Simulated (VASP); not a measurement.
Set up this calculation in VASP 6.6.1, as the native input.

```yaml
Task: single point
Functional: PBE
Potentials_or_basis: VASP PAW PBE potentials, release 64 (Ga_d, N)
Cutoff: 520 eV
k_mesh: 10 × 10 × 2
Occupations: gaussian, width 0.05 eV
Spin: no spin polarisation
Dipole_correction: no
Further_INCAR_settings: ALGO = Normal; EDIFF = 1e-07; NBANDS = 66
```

The structure of GaN lies in POSCAR:

```
GaN
1.0
    2.2535006075     -2.2535006075      0.0000000000
    2.2535006075      0.0000000000     -2.2535006075
   11.6429362387      7.6995355256      7.6995355256
Ga N
6 6
Direct
    0.6302298600      0.6302298600      0.0624666667
   -0.5225201400     -0.5225201400      0.8958000000
    0.1996798600      0.1996798600      0.2291333333
    0.3385798600      0.3385798600      0.5624666667
   -0.2308701400     -0.2308701400      0.3958000000
   -0.0919701400     -0.0919701400      0.7291333333
    0.4114923600      0.4114923600      0.4374666667
    0.8420423600      0.8420423600      0.2708000000
   -0.0190576400     -0.0190576400      0.6041333333
    0.1198423600      0.1198423600      0.9374666667
   -0.4496076400     -0.4496076400      0.7708000000
    0.2725923600      0.2725923600      0.1041333333
```

The input as run:

INCAR

```
PREC = Accurate ; ENCUT = 520
EDIFF = 1E-7 ; ISMEAR = 0
SIGMA = 0.05 ; LREAL = False
LASPH = True ; NELM = 60
ALGO = Normal ; ISIF = 2
LWAVE = False ; LCHARG = True
GGA = PE ; LELF = True
LVHAR = True ; NBANDS = 66
```

KPOINTS

```
regular mesh
0
Gamma
  10 10 2
```

Potentials or basis: VASP PAW PBE potentials, release 64 (Ga_d, N).

Run with:

```console
$ cat potpaw_PBE.64/Ga_d/POTCAR potpaw_PBE.64/N/POTCAR > POTCAR
$ mpirun -np 1 vasp_std > vasp.out
```

Results of the run:

```json
{"Pressure": "3.7 GPa", "Largest force": "0.820 eV/Å", "Band gap on the k mesh": "1.30 eV"}
```

Caveat: the cell stands under pressure.

Wall time 25 min on 1 thread of Intel Xeon 8259CL, with other jobs on the host, peak memory 0.5 GiB.
